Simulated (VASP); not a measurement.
Set up this calculation in VASP 6.6.1, as the native input.

* Task: single point
* Functional: r2SCAN
* Potentials or basis: VASP PAW PBE potentials, release 64 (Zr_sv, O)
* Cutoff: 660 eV
* k mesh: 8 × 8 × 6
* Occupations: gaussian, width 0.01 eV
* Spin: non-collinear spin, zero start, spin-orbit coupling
* Starting moments: [[0.0, 0.0, 0.0], [0.0, 0.0, 0.0], [0.0, 0.0, 0.0], [0.0, 0.0, 0.0], [0.0, 0.0, 0.0], [0.0, 0.0, 0.0]] μB
* Dipole correction: no
* Further INCAR settings: ALGO = Normal; EDIFF = 1e-06; NBANDS = 64

ZrO2:

```
CELL_PARAMETERS angstrom
3.60103 0.00000 0.00000
0.00000 3.60103 0.00000
0.00000 0.00000 5.22716
ATOMIC_POSITIONS crystal
Zr 0.00000 0.00000 0.00000
Zr 0.50000 0.50000 0.50000
O 0.00000 0.50000 0.30303
O 0.00000 0.50000 0.80303
O 0.50000 0.00000 0.69697
O 0.50000 0.00000 0.19697
```

These files were run (other wordings do the same):

POSCAR

```
ZrO2
1.0
    3.6010285391      0.0000000000      0.0000000000
    0.0000000000      3.6010285391      0.0000000000
    0.0000000000      0.0000000000      5.2271598144
Zr O
2 4
Direct
    0.0000000000      0.0000000000      0.0000000000
    0.5000000000      0.5000000000      0.5000000000
    0.0000000000      0.5000000000      0.3030284338
    0.0000000000      0.5000000000      0.8030284338
    0.5000000000      0.0000000000      0.6969715662
    0.5000000000      0.0000000000      0.1969715662
```

INCAR.step1

```
ALGO = Normal ; EDIFF = 1E-5
ENCUT = 660 ; GGA = PE
GGA_COMPAT = F ; ISMEAR = 0
KPAR = 4 ; LASPH = T
LCHARG = F ; LMAXMIX = 4
LREAL = F ; LSORBIT = T
LWAVE = T ; MAGMOM = 0 0 0 0 0 0 0 0 0 0 0 0 0 0 0 0 0 0
NBANDS = 64 ; NELM = 200
PREC = Accurate ; SIGMA = 0.01
```

INCAR.step2

```
ALGO = Normal ; EDIFF = 1E-6
ENCUT = 660 ; GGA_COMPAT = F
ISIF = 2 ; ISMEAR = 0
ISTART = 1 ; KPAR = 4
LASPH = T ; LCHARG = F
LMAXMIX = 4 ; LMIXTAU = T
LORBIT = 11 ; LORBMOM = T
LREAL = F ; LSORBIT = T
LWAVE = F ; MAGMOM = 0 0 0 0 0 0 0 0 0 0 0 0 0 0 0 0 0 0
METAGGA = R2SCAN ; NBANDS = 64
NELM = 200 ; PREC = Accurate
SIGMA = 0.01
```

KPOINTS

```
k-points
0
Gamma
  8 8 6
```

Potentials or basis: VASP PAW PBE potentials, release 64 (Zr_sv, O).

Command:

```bash
$ cat potpaw_PBE.64/Zr_sv/POTCAR potpaw_PBE.64/O/POTCAR > POTCAR
$ cp INCAR.step1 INCAR
$ mpirun -np 4 vasp_ncl > vasp.out
$ cp INCAR.step2 INCAR
$ mpirun -np 4 vasp_ncl > vasp.out
```

It gave:

* Pressure: 0.1 GPa
* Largest force: 0.019 eV/Å
* Net moment: 0.00 μB per cell
* Valence electrons inside the program's atomic spheres: Zr 9.54; O 5.13

Caveat: the PAW data sets were made with another functional, which shifts forces and pressure a little.

Run time: 32 min on 4 MPI ranks on Oxide Virtual Turin-like Processor, with other jobs on the host, peak memory 0.78 GiB a rank.
